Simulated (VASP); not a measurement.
# Al (Fm-3m) in VASP: further runs

Al is run at these levels: r2SCAN; tasks: single point, relaxation of cell and atoms.

All numbers are computed with VASP 6.6.1; they aren't measurements. Logs are shortened: lines on timing, memory, paths and dates and some standing lists are left out, and cuts for length are marked.

## 1. The cell of the first run

The structure is cubic, space group Fm-3m (No. 225). The conventional cell has a = 3.994 Å, b = 3.994 Å, c = 3.994 Å, α = 90.00°, β = 90.00°, γ = 90.00°. Al (site symmetry m-3m) has 12 Al at 2.82 Å within 3.7 Å.

## 2. Single point, r2SCAN

Input file POSCAR:

```
Al
1.0
    0.0000000000      1.9970263673      1.9970263673
    1.9970263673      0.0000000000      1.9970263673
    1.9970263673      1.9970263673      0.0000000000
Al
1
Direct
    0.0000000000      0.0000000000      0.0000000000
```

Input file INCAR.step1:

```
PREC     = Accurate       # precision mode
ENCUT    = 550            # plane-wave cutoff, eV
ISMEAR   = -1             # smearing method
SIGMA    = 0.05           # smearing width, eV
LREAL    = False          # projectors in reciprocal space
LASPH    = True           # aspherical terms in the spheres
NELM     = 120            # most SCF steps
NBANDS   = 8              # bands
GGA      = PE             # functional
ALGO     = Normal         # electronic algorithm
EDIFF    = 1E-5           # SCF threshold, eV
LWAVE    = True           # write WAVECAR
LCHARG   = False          # write CHGCAR
GGA_COMPAT= False
```

Input file INCAR.step2:

```
PREC     = Accurate       # precision mode
ENCUT    = 550            # plane-wave cutoff, eV
EDIFF    = 1E-6           # SCF threshold, eV
ISMEAR   = -1             # smearing method
SIGMA    = 0.05           # smearing width, eV
LREAL    = False          # projectors in reciprocal space
LASPH    = True           # aspherical terms in the spheres
NELM     = 120            # most SCF steps
ALGO     = Normal         # electronic algorithm
ISIF     = 2              # what is computed and relaxed
LWAVE    = False          # write WAVECAR
LCHARG   = True           # write CHGCAR
METAGGA  = R2SCAN         # meta-GGA
LMIXTAU  = True         
LELF     = True           # ELF
LVHAR    = True         
NBANDS   = 8              # bands
ISTART   = 1            
GGA_COMPAT= False
```

Input file KPOINTS:

```
regular mesh
0
Gamma
  16 16 16
```

Potentials or basis: VASP PAW PBE potentials, release 64 (Al).

On the command line:

```console
cat potpaw_PBE.64/Al/POTCAR > POTCAR
cp INCAR.step1 INCAR
mpirun -np 1 vasp_std > vasp.out
cp INCAR.step2 INCAR
mpirun -np 1 vasp_std > vasp.out
```

OUTCAR:

```text
PREC = Accurate
   ENCUT = 550
   EDIFF = 1E-6
   ISMEAR = -1
   LREAL = False
   LASPH = True
   NELM = 120
   ISIF = 2
   METAGGA = R2SCAN
   ISTART = 1

 ion  position               nearest neighbor table
   1  0.000  0.000  0.000-

  LATTYP: Found a face centered cubic cell.
 ALAT       =     3.9940527346

  Lattice vectors:

 A1 = (   0.0000000000,   1.9970263673,   1.9970263673)
 A2 = (   1.9970263673,   0.0000000000,   1.9970263673)
 A3 = (   1.9970263673,   1.9970263673,   0.0000000000)

Analysis of symmetry for initial positions (statically):
=====================================================================
 Subroutine PRICEL returns:
 Original cell was already a primitive cell.

 Routine SETGRP: Setting up the symmetry group for a
 face centered cubic supercell.

 Subroutine GETGRP returns: Found 48 space group operations
 (whereof 48 operations were pure point group operations)
 out of a pool of 48 trial point group operations.

The static configuration has the point symmetry O_h .

Analysis of symmetry for dynamics (positions and initial velocities):
=====================================================================
 Subroutine PRICEL returns:
 Original cell was already a primitive cell.

 Routine SETGRP: Setting up the symmetry group for a
 face centered cubic supercell.

 Subroutine GETGRP returns: Found 48 space group operations
 (whereof 48 operations were pure point group operations)
 out of a pool of 48 trial point group operations.

The dynamic configuration has the point symmetry O_h .

 Subroutine INISYM returns: Found 48 space group operations
 (whereof 48 operations are pure point group operations),
 and found     1 'primitive' translations

----------------------------------------------------------------------------------------

                                     Primitive cell

  volume of cell :      15.9287

  direct lattice vectors                    reciprocal lattice vectors
     0.000000000  1.997026367  1.997026367    -0.250372258  0.250372258  0.250372258
     1.997026367  0.000000000  1.997026367     0.250372258 -0.250372258  0.250372258
     1.997026367  1.997026367  0.000000000     0.250372258  0.250372258 -0.250372258

  length of vectors
     2.824221773  2.824221773  2.824221773     0.433657471  0.433657471  0.433657471

  position of ions in fractional coordinates (direct lattice)
     0.000000000  0.000000000  0.000000000

  ion indices of the primitive-cell ions
   primitive index   ion index
                 1           1

----------------------------------------------------------------------------------------

 KPOINTS: regular mesh

Automatic generation of k-mesh.
 Grid dimensions read from file:
 generate k-points for:   16   16   16

 Generating k-lattice:

  Cartesian coordinates                     Fractional coordinates (reciprocal lattice)
    -0.015648266  0.015648266  0.015648266     0.062500000  0.000000000  0.000000000
     0.015648266 -0.015648266  0.015648266     0.000000000  0.062500000  0.000000000
     0.015648266  0.015648266 -0.015648266     0.000000000  0.000000000  0.062500000

  Length of vectors
     0.027103592  0.027103592  0.027103592

  Shift w.r.t. Gamma in fractional coordinates (k-lattice)
     0.000000000  0.000000000  0.000000000

 Subroutine IBZKPT returns following result:
 ===========================================

 Found    145 irreducible k-points:

 Following reciprocal coordinates:
            Coordinates               Weight
  0.000000  0.000000  0.000000      1.000000
  0.062500  0.000000  0.000000      8.000000
  0.125000  0.000000  0.000000      8.000000
  0.187500  0.000000  0.000000      8.000000
  0.250000  0.000000  0.000000      8.000000
  0.312500  0.000000  0.000000      8.000000
[... 16 lines left out ...]
 -0.125000  0.062500  0.000000     24.000000
 -0.062500  0.062500  0.000000     12.000000
 [... further k-points ...]
   k-points           NKPTS =    145   k-points in BZ     NKDIM =    145   number of bands    NBANDS=      8
   number of dos      NEDOS =    301   number of ions     NIONS =      1
   total plane-waves  NPLWV =  13824
   dimension x,y,z NGX =    24 NGY =   24 NGZ =   24
   dimension x,y,z NGXF=    48 NGYF=   48 NGZF=   48
   ions per type =               1
   NGX,Y,Z   is equivalent  to a cutoff of  14.13, 14.13, 14.13 a.u.
   NGXF,Y,Z  is equivalent  to a cutoff of  28.25, 28.25, 28.25 a.u.
 SYSTEM =  unknown system
   PREC   = accura    normal or accurate (medium, high low for compatibility)
   ISTART =      1    job   : 0-new  1-cont  2-samecut
   ICHARG =      0    charge: 1-file 2-atom 10-const
   ISPIN  =      1    spin polarized calculation?
   LNONCOLLINEAR =      F non collinear calculations
   LSORBIT =      F    spin-orbit coupling
   LASPH  =      T    aspherical Exc in radial PAW
   ENCUT  =  550.0 eV  40.42 Ry    6.36 a.u.   5.40  5.40  5.40*2*pi/ulx,y,z
   NELM   =    120;   NELMIN=  2; NELMDL=  0     # of ELM steps
   EDIFF  = 0.1E-05   stopping-criterion for ELM
   LREAL  =      F    real-space projection
   EDIFFG = 0.1E-04   stopping-criterion for IOM
   NSW    =      0    number of steps for IOM
   IBRION =     -1    ionic relax: 0-MD 1-quasi-New 2-CG
   NFREE  =      0    steps in history (QN), initial steepest desc. (CG)
   ISIF   =      2    stress and relaxation
   ISYM   =      2    0-nonsym 1-usesym 2-fastsym
   POTIM  = 0.5000    time-step for ionic-motion
   TEBEG  =    0.0;   TEEND  =   0.0 temperature during run
   PSTRESS=    0.0 pullay stress
   NELECT =       3.0000    total number of electrons
   NUPDOWN=      -1.0000    fix difference up-down
   EMIN   =  10.00;   EMAX   =-10.00  energy-range for DOS
   EFERMI =   0.00;   METHOD = LEGACY
   ISMEAR =    -1;   SIGMA  =   0.05  broadening in eV -4-tet -1-fermi 0-gaus
   EFERMI_NEDOS =   21; number of points for ismear=-14 and -15
   IALGO  =     38    algorithm
   IMIX   =      4    mixing-type and parameters
     AMIX     =   0.40;   BMIX     =  1.00
     AMIX_MAG =   1.60;   BMIX_MAG =  1.00
  volume/ion in A,a.u.               =      15.93       107.49
  Fermi-wavevector in a.u.,A,eV,Ry     =   0.938400  1.773319 11.981223  0.880595
  Thomas-Fermi vector in A             =   2.065608
   LORBIT       =      0    0 simple, 1 ext, 2 COOP (PROOUT), +10 PAW based schemes
   METAGGA = R2SCAN    functional components
   LHFCALC =     F    Hartree Fock is set to
   AEXX    =    0.0000 exact exchange contribution
   IVDW    =     0    specifies the selected vdW correction
   LEPSILON=     F    determine dielectric tensor
   LRPA    =     F    only Hartree local field effects (RPA)
 non-spin polarized calculation
  energy-cutoff  :      550.00
  volume of cell :       15.93
 maximum number of plane-waves:       489
 NGX is ok and might be reduce to    24

 number of electron       3.0000000 magnetization

 Free energy of the ion-electron system (eV)
  ---------------------------------------------------
  ext. energy  EPLUGINS =         0.00000000
  ---------------------------------------------------
  free energy    TOTEN  =        -6.74462706 eV

  energy without entropy =       -6.74240783  energy(sigma->0) =       -6.74351744

 E-fermi :   8.4243     XC(G=0): -11.0386

 val. band max:        8.3966328214   @ k =  -0.3125   0.4375   0.1250
 cond. band min:       8.5258071061   @ k =   0.5000   0.2500   0.1250
 fundamental gap:      0.1291742847
 Fermi energy:         8.4243336719

 k-point     1 :       0.0000    0.0000    0.0000
  band No.  band energies     occupation
      1      -3.7026      2.00000
      2      21.9127      0.00000
      3      21.9127      0.00000
      4      21.9127      0.00000
      5      24.1019      0.00000
      6      24.1019      0.00000
      7      24.1019      0.00000
      8      26.0076      0.00000

 k-point     2 :       0.0625    0.0000    0.0000
  band No.  band energies     occupation
      1      -3.5871      2.00000
      2      20.0953      0.00000
      3      21.5994      0.00000
      4      21.5994      0.00000
      5      24.5806      0.00000
      6      24.5995      0.00000
      7      24.5995      0.00000
      8      27.2626      0.00000

 k-point     3 :       0.1250    0.0000    0.0000
  band No.  band energies     occupation
      1      -3.2412      2.00000
      2      17.3928      0.00000
      3      21.0562      0.00000
      4      21.0562      0.00000
      5      24.4862      0.00000
      6      25.6511      0.00000
      7      25.6511      0.00000
      8      27.4488      0.00000

 k-point     4 :       0.1875    0.0000    0.0000
  band No.  band energies     occupation
      1      -2.6667      2.00000
      2      14.6973      0.00000
      3      20.5899      0.00000
      4      20.5899      0.00000
      5      24.2365      0.00000
      6      25.7302      0.00000
      7      25.7302      0.00000
      8      27.3584      0.00000

 k-point     5 :       0.2500    0.0000    0.0000
  band No.  band energies     occupation
      1      -1.8662      2.00000
      2      12.1215      0.00000
      3      20.2767      0.00000
      4      20.2767      0.00000
      5      24.0365      0.00000
      6      24.4817      0.00000
      7      24.4817      0.00000
      8      28.8204      0.00000
[... 177 lines left out ...]
 k-point    22 :      -0.1875    0.0625    0.0000
  band No.  band energies     occupation
      1      -2.3230      2.00000
      2      13.8864      0.00000
      3      18.4354      0.00000
      4      21.8903      0.00000
      5      24.0782      0.00000
      6      24.9006      0.00000
      7      25.7815      0.00000
      8      26.5682      0.00000

 k-point    23 :      -0.1250    0.0625    0.0000
  band No.  band energies     occupation
      1      -2.9728      2.00000
      2      16.4977      0.00000
      3      18.9394      0.00000
      4      22.1762      0.00000
      5      24.9215      0.00000
      6      25.0807      0.00000
      7      25.8173      0.00000
      8      26.7442      0.00000

 k-point    24 :      -0.0625    0.0625    0.0000
  band No.  band energies     occupation
      1      -3.3949      2.00000
      2      18.9110      0.00000
      3      19.8427      0.00000
      4      22.2120      0.00000
      5      24.3109      0.00000
      6      25.0170      0.00000
      7      25.6826      0.00000
      8      27.2518      0.00000

 [... further k-points ...]

------------------------ aborting loop because EDIFF is reached ----------------------------------------

  FORCE on cell =-STRESS in cart. coord.  units (eV):
  Direction    XX          YY          ZZ          XY          YZ          ZX
  --------------------------------------------------------------------------------------
  -------------------------------------------------------------------------------------
  Total       -0.0316433     -0.0316433     -0.0316433      0.0000000      0.0000000     -0.0000000
  in kB       -3.1828168     -3.1828168     -3.1828168      0.0000000      0.0000000     -0.0000000
  external PRESSURE =      -3.1828168 kB  Pullay stress =       0.0000000 kB

 VOLUME and BASIS-vectors are now :
 -----------------------------------------------------------------------------
  energy-cutoff  :      550.00
  volume of cell :       15.93
      direct lattice vectors                 reciprocal lattice vectors
     0.000000000  1.997026367  1.997026367    -0.250372258  0.250372258  0.250372258
     1.997026367  0.000000000  1.997026367     0.250372258 -0.250372258  0.250372258
     1.997026367  1.997026367  0.000000000     0.250372258  0.250372258 -0.250372258

 POSITION                                       TOTAL-FORCE (eV/Angst)
 -----------------------------------------------------------------------------------
      0.00000      0.00000      0.00000         0.000000     -0.000000      0.000000
 -----------------------------------------------------------------------------------
    total drift:                               -0.000000     -0.000000     -0.000000

  FREE ENERGIE OF THE ION-ELECTRON SYSTEM (eV)
  ---------------------------------------------------
  free  energy   TOTEN  =        -6.7446270561 eV

  energy  without entropy=       -6.7424078334  energy(sigma->0) =       -6.74351744
```

Wall time 84 s (1 thread of Intel Xeon (Emerald Rapids), shared host); peak memory 0.14 GiB.

What came out:

```yaml
Free_energy: -6.7446 eV
Pressure: -0.3 GPa
Band_gap_on_the_k_mesh: zero (an odd number of electrons rules out a gap without spin polarisation)
```

Levels at points of the mesh, in eV from the Fermi level:
```csv
k point,band 1,band 2,band 3,band 4,band 5
"(0.00, 0.00, 0.00)",-12.13,13.49,13.49,13.49,15.68
"(0.50, 0.00, 0.00)",-5.18,-4.62,12.21,12.21,12.68
"(0.50, 0.50, 0.00)",-3.28,-1.70,5.43,6.14,6.14
```

Caveat: the PAW data sets were made with another functional, which shifts forces and pressure a little.

(Part 1 of 2 ends here.)

The gap in the log of VASP goes by the Fermi energy; the results here count the filled bands.